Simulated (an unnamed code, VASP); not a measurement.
**Two plane-wave programs on MgO**

The input INCAR:

```
SYSTEM = MgO
  PREC = Accurate
  ENCUT = 600
  EDIFF = 1E-7
  ISMEAR = 0
  SIGMA = 0.02
  LREAL = .FALSE.
  LASPH = .TRUE.
  NELM = 120
  ALGO = Normal
  ISIF = 3
  LWAVE = .FALSE.
  LCHARG = .FALSE.
  GGA = CA
  IBRION = 2
  NSW = 100
  EDIFFG = -0.002
  GGA_COMPAT = .FALSE.
  NELMIN = 4
```

Contents of KPOINTS:

```
regular mesh
0
G
  10 10 10
  0 0 0
```

The input POSCAR:

```
MgO
1.0
    0.0000000000      2.0805909293      2.0805909293
    2.0805909293      0.0000000000      2.0805909293
    2.0805909293      2.0805909293      0.0000000000
Mg O
1 1
Direct
    0.0000000000      0.0000000000      0.0000000000
    0.5000000000      0.5000000000      0.5000000000
```

Input for the unnamed code:

```yaml
crystal:
  lattice:
    - [0.0, 2.0805909293, 2.0805909293]
    - [2.0805909293, 0.0, 2.0805909293]
    - [2.0805909293, 2.0805909293, 0.0]
  atoms:
    - { symbol: Mg, position: [0.0, 0.0, 0.0] }
    - { symbol: O, position: [0.5, 0.5, 0.5] }
basis:
  ecutwfc: 600.0
kpoints:
  mp_grid: { grid: [10, 10, 10] }
hamiltonian:
  xc: lda
  pseudopotentials: { kind: paw, paw: { folder: soft_1 } }
scf:
  occupations: { method: gaussian, width: 0.02 }
output:
  forces: true
  stress: true
  eigenvalues: true
relax:
  adjacent_minimum: "off"
  f_tol: 0.002
  max_steps: 80
  cell: { stress_tol: 0.02 }
```

Alike in both runs: task relaxation of cell and atoms; functional LDA; k mesh 10 × 10 × 10; occupations gaussian, width 0.02 eV; no spin polarisation.

```csv
,VASP,unnamed code
version,VASP 6.6.1,unnamed code
potentials or method,"VASP PAW LDA potentials, release 64 (Mg_sv, O), cutoff 600 eV","scalar-relativistic, plane waves, PAW"
valence electrons in the cell,16,16
```

|  | VASP | unnamed code | unnamed code less VASP |
| --- | --- | --- | --- |
| gap on the k mesh at the Fermi level, each at its own relaxed structure (eV) | 5.03 | 5.03 | -0.004 |
| relaxed volume (Å³/atom) | 9.02 | 9.00 | -0.012 |
| relaxed cell length with the largest relative difference (Å) | 2.943 | 2.942 | -0.0013 |

LDA's correlation is that of Perdew and Zunger in VASP and of Perdew and Wang (1992) in the unnamed code.

Noted on VASP's run: the cutoff is short for stress, so the pressure is rough.

Time and hardware:

|  | unnamed code | VASP |
| --- | --- | --- |
| wall time | 1.4 s | not given |
| run on | 2 threads | 1 core |
| processor | Intel Xeon 6975P-C (Granite Rapids) | Intel Xeon Platinum 8488C (Sapphire Rapids) |
| launch command | `dft run input.yaml --threads 2 --pin off --max-ram 6144MiB --backend cpu --events-out ev --progress --plain --runs-dir out` | `mpirun -np 1 vasp_std > vasp.out` |

Each time is that of a single run on a host shared with other jobs, which can slow it. The unnamed code's time covers its whole relaxation, of 4 steps. The unnamed code was a development build. These times show the scale of the cost.
